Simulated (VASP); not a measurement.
# In2Se3 in VASP: single point with PBE

Aim: the single point of In2Se3 with PBE.

All numbers are computed with VASP 6.6.1; they aren't measurements. Logs are shortened: lines on timing, memory, paths and dates and some standing lists are left out, and cuts for length are marked.

**1. The cell of the first run**

The cell holds a sheet with vacuum, 5 atoms: a = 4.028 Å, b = 4.028 Å, c = 22.741 Å, α = 90.00°, β = 90.00°, γ = 120.00°.

**2. Single point, PBE**

File INCAR:

```
PREC = Accurate
ENCUT = 400
EDIFF = 1E-6
ISMEAR = 0
SIGMA = 0.03
LREAL = False
LASPH = True
NELM = 120
ALGO = Normal
ISIF = 2
LWAVE = False
LCHARG = False
LDIPOL = True
IDIPOL = 3
DIPOL = 0.5 0.5 0.503
GGA = PE
NBANDS = 30
GGA_COMPAT = False
NELMDL = -8
```

File KPOINTS:

```
Automatic mesh
0
Gamma
  12 12 1
```

File POSCAR:

```
In2Se3
1.0
    4.0281443467      0.0000000000      0.0000000000
   -2.0140721733      3.4884753343      0.0000000000
    0.0000000000      0.0000000000     22.7410445486
Se In
3 2
Direct
    0.3333333333      0.6666666667      0.3517868312
    0.6666666667      0.3333333333      0.5165632801
    0.3333333333      0.6666666667      0.6482131688
    0.6666666667      0.3333333333      0.4063221762
    0.0000000000      0.0000000000      0.5905424057
```

Potentials or basis: VASP PAW PBE potentials, release 64 (Se, In_d).

On the command line:

```bash
> cat potpaw_PBE.64/Se/POTCAR potpaw_PBE.64/In_d/POTCAR > POTCAR
> mpirun -np 1 vasp_std > vasp.out
```

OUTCAR:

```text
PREC = Accurate
   ENCUT = 400
   EDIFF = 1E-6
   ISMEAR = 0
   LREAL = False
   LASPH = True
   NELM = 120
   ISIF = 2
   GGA = PE
   NELMDL = -8

 ion  position               nearest neighbor table
   1  0.333  0.667  0.352-   4 2.64   4 2.64   4 2.64
   2  0.667  0.333  0.517-   4 2.51   5 2.87   5 2.87   5 2.87
   3  0.333  0.667  0.648-   5 2.67   5 2.67   5 2.67
   4  0.667  0.333  0.406-   2 2.51   1 2.64   1 2.64   1 2.64
   5  0.000  0.000  0.591-   3 2.67   3 2.67   3 2.67   2 2.87   2 2.87   2 2.87

  LATTYP: Found a hexagonal cell.
 ALAT       =     4.0281443467
 C/A-ratio  =     5.6455386380

  Lattice vectors:

 A1 = (   4.0281443467,   0.0000000000,   0.0000000000)
 A2 = (  -2.0140721733,   3.4884753343,   0.0000000000)
 A3 = (   0.0000000000,   0.0000000000,  22.7410445486)

Analysis of symmetry for initial positions (statically):
=====================================================================
 Subroutine PRICEL returns:
 Original cell was already a primitive cell.

 Routine SETGRP: Setting up the symmetry group for a
 hexagonal supercell.

 Subroutine GETGRP returns: Found  6 space group operations
 (whereof  6 operations were pure point group operations)
 out of a pool of 24 trial point group operations.

The static configuration has the point symmetry C_3v.

Analysis of symmetry for dynamics (positions and initial velocities):
=====================================================================
 Subroutine PRICEL returns:
 Original cell was already a primitive cell.

 Routine SETGRP: Setting up the symmetry group for a
 hexagonal supercell.

 Subroutine GETGRP returns: Found  6 space group operations
 (whereof  6 operations were pure point group operations)
 out of a pool of 24 trial point group operations.

The dynamic configuration has the point symmetry C_3v.

 Subroutine INISYM returns: Found  6 space group operations
 (whereof  6 operations are pure point group operations),
 and found     1 'primitive' translations

----------------------------------------------------------------------------------------

                                     Primitive cell

  volume of cell :     319.5590

  direct lattice vectors                    reciprocal lattice vectors
     4.028144347  0.000000000  0.000000000     0.248253268  0.143329091  0.000000000
[... 92 lines left out ...]
   ISIF   =      2    stress and relaxation
   ISYM   =      2    0-nonsym 1-usesym 2-fastsym
   POTIM  = 0.5000    time-step for ionic-motion
   TEBEG  =    0.0;   TEEND  =   0.0 temperature during run
   PSTRESS=    0.0 pullay stress
   NELECT =      44.0000    total number of electrons
   NUPDOWN=      -1.0000    fix difference up-down
   EMIN   =  10.00;   EMAX   =-10.00  energy-range for DOS
   EFERMI =   0.00;   METHOD = LEGACY
   ISMEAR =     0;   SIGMA  =   0.03  broadening in eV -4-tet -1-fermi 0-gaus
   EFERMI_NEDOS =   21; number of points for ismear=-14 and -15
   IALGO  =     38    algorithm
   IMIX   =      4    mixing-type and parameters
     AMIX     =   0.40;   BMIX     =  1.00
     AMIX_MAG =   1.60;   BMIX_MAG =  1.00
  volume/ion in A,a.u.               =      63.91       431.30
  Fermi-wavevector in a.u.,A,eV,Ry     =   0.845361  1.597500  9.723194  0.714635
  Thomas-Fermi vector in A             =   1.960536
   LORBIT       =      0    0 simple, 1 ext, 2 COOP (PROOUT), +10 PAW based schemes
   GGA     = PE    functional components
   LHFCALC =     F    Hartree Fock is set to
   AEXX    =    0.0000 exact exchange contribution
   IVDW    =     0    specifies the selected vdW correction
   LEPSILON=     F    determine dielectric tensor
   LRPA    =     F    only Hartree local field effects (RPA)
 non-spin polarized calculation
 Gauss-broadening in eV      SIGMA  =   0.03
  energy-cutoff  :      400.00
  volume of cell :      319.56
 maximum number of plane-waves:      5873
 NGX is ok and might be reduce to    28
   NGX = 13   NGY = 13   NGZ = 75

 number of electron      44.0000022 magnetization

 dipolmoment           0.000000      0.000000      0.093698 electrons x Angstroem

 Free energy of the ion-electron system (eV)
  ---------------------------------------------------
  ext. energy  EPLUGINS =         0.00000000
  ---------------------------------------------------
  free energy    TOTEN  =       -18.12184643 eV

  energy without entropy =      -18.12184643  energy(sigma->0) =      -18.12184643

 E-fermi :  -1.5466     XC(G=0):  -4.3558

 val. band max:       -1.6739164348   @ k =   0.1667   0.0000   0.0000
 cond. band min:      -0.8106065013   @ k =   0.0000   0.0000   0.0000
 fundamental gap:      0.8633099335
 Fermi energy:        -1.5466265176

 k-point     1 :       0.0000    0.0000    0.0000
  band No.  band energies     occupation
      1     -16.4814      2.00000
      2     -16.3255      2.00000
      3     -16.3255      2.00000
      4     -16.2055      2.00000
      5     -16.2055      2.00000
      6     -15.4787      2.00000
[... 616 lines left out ...]
     29       5.7327      0.00000
     30       5.8012      0.00000

------------------------ aborting loop because EDIFF is reached ----------------------------------------

 vacuum level on the upper side and lower side of the slab       (xc-potential included)         0.435        -0.751

  FORCE on cell =-STRESS in cart. coord.  units (eV):
  Direction    XX          YY          ZZ          XY          YZ          ZX
  --------------------------------------------------------------------------------------
  -------------------------------------------------------------------------------------
  Total        2.1822127      2.1822127      1.9171661      0.0000000      0.0000000     -0.0000000
  in kB       10.9409889     10.9409889      9.6121213      0.0000000      0.0000000     -0.0000000
  external PRESSURE =      10.4980331 kB  Pullay stress =       0.0000000 kB

 VOLUME and BASIS-vectors are now :
 -----------------------------------------------------------------------------
  energy-cutoff  :      400.00
  volume of cell :      319.56
      direct lattice vectors                 reciprocal lattice vectors
     4.028144347  0.000000000  0.000000000     0.248253268  0.143329091  0.000000000
    -2.014072173  3.488475334  0.000000000     0.000000000  0.286658183  0.000000000
     0.000000000  0.000000000 22.741044549     0.000000000  0.000000000  0.043973354

 POSITION                                       TOTAL-FORCE (eV/Angst)
 -----------------------------------------------------------------------------------
     -0.00000      2.32565      8.00000         0.000000     -0.000000     -0.317389
      2.01407      1.16283     11.74719         0.000000     -0.000000      0.149238
     -0.00000      2.32565     14.74104        -0.000000      0.000000      0.292827
      2.01407      1.16283      9.24019        -0.000000     -0.000000     -0.025651
      0.00000      0.00000     13.42955         0.000000      0.000000     -0.099025
 -----------------------------------------------------------------------------------
    total drift:                               -0.000000     -0.000000     -0.001402

  FREE ENERGIE OF THE ION-ELECTRON SYSTEM (eV)
  ---------------------------------------------------
  free  energy   TOTEN  =       -18.1218464267 eV

  energy  without entropy=      -18.1218464266  energy(sigma->0) =      -18.12184643

 vacuum level on the upper side and lower side of the slab         4.517         3.293
```

Wall time 4.7 min (1 thread of Intel Xeon (Emerald Rapids), shared host); peak memory 0.4 GiB.

Results:

```yaml
Free_energy: -18.1218 eV
Largest_force: 0.317 eV/Å
Band_gap_on_the_k_mesh: 0.86 eV (least direct gap 0.96 eV)
```

Forces in eV/Å, atoms in the order of the input:
```
Se   0.000  0.000 -0.317
Se   0.000  0.000  0.149
Se   0.000  0.000  0.293
In   0.000  0.000 -0.026
In   0.000  0.000 -0.099
```

Caveat: spin-orbit coupling is left out, which moves the levels of the heavy elements.
